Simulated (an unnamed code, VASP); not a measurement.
# Two plane-wave programs on ScC2

```
CELL_PARAMETERS angstrom
2.71227 0.00000 0.00000
-1.35614 2.34889 0.00000
0.00000 0.00000 8.55211
ATOMIC_POSITIONS crystal
Sc 0.33333 0.66667 0.25000
Sc 0.66667 0.33333 0.75000
C 0.33333 0.66667 0.52492
C 0.66667 0.33333 0.02492
C 0.33333 0.66667 0.97508
C 0.66667 0.33333 0.47508
```

Alike in both runs: functional PBE; k mesh 6 × 6 × 2; occupations gaussian, width 0.1 eV; no spin polarisation.

The unnamed code relaxed the structure, and its values are those at the end. VASP's run is a single point on that final structure, the one shown.

|  | VASP | unnamed code |
| --- | --- | --- |
| version | VASP 6.6.1 | unnamed code |
| potentials or method | VASP PAW PBE potentials, release 64 (Sc_sv, C) | scalar-relativistic, plane waves, PAW |
| plane-wave cutoff (eV) | 520 | 420 |
| valence electrons in the cell | 38 | 38 |

The unnamed code gave:

| Property | Result |
| --- | --- |
| gap on the k mesh at the Fermi level (eV) | none |
| pressure (GPa) | -0.1 |

Task: Which values does VASP return?

Result: gap on the k mesh at the Fermi level (eV): none; pressure (GPa): 0.6.

A gap of «none» marks a metal or a gap that the smearing closes. The functional is the same, so the differences come from potentials, cutoffs and numerics.

The k mesh is coarse, so the values compare programs but aren't converged.

Time and hardware:

|  | unnamed code | VASP |
| --- | --- | --- |
| wall time | 20 s | not given |
| run on | 1 thread | 1 core |
| processor | Arm Neoverse V2 | Intel Xeon 6975P-C (Granite Rapids) |
| launch command | `dft run input.yaml --threads 1 --pin off --max-ram 2560MiB --backend cpu --events-out ev --progress --plain --runs-dir out` | `mpirun -np 1 vasp_std > vasp.out` |

Each time is that of a single run on a shared host, so it is rough. The unnamed code's time covers its whole relaxation, of 14 steps. The unnamed code was a development build. These times show the scale of the cost.
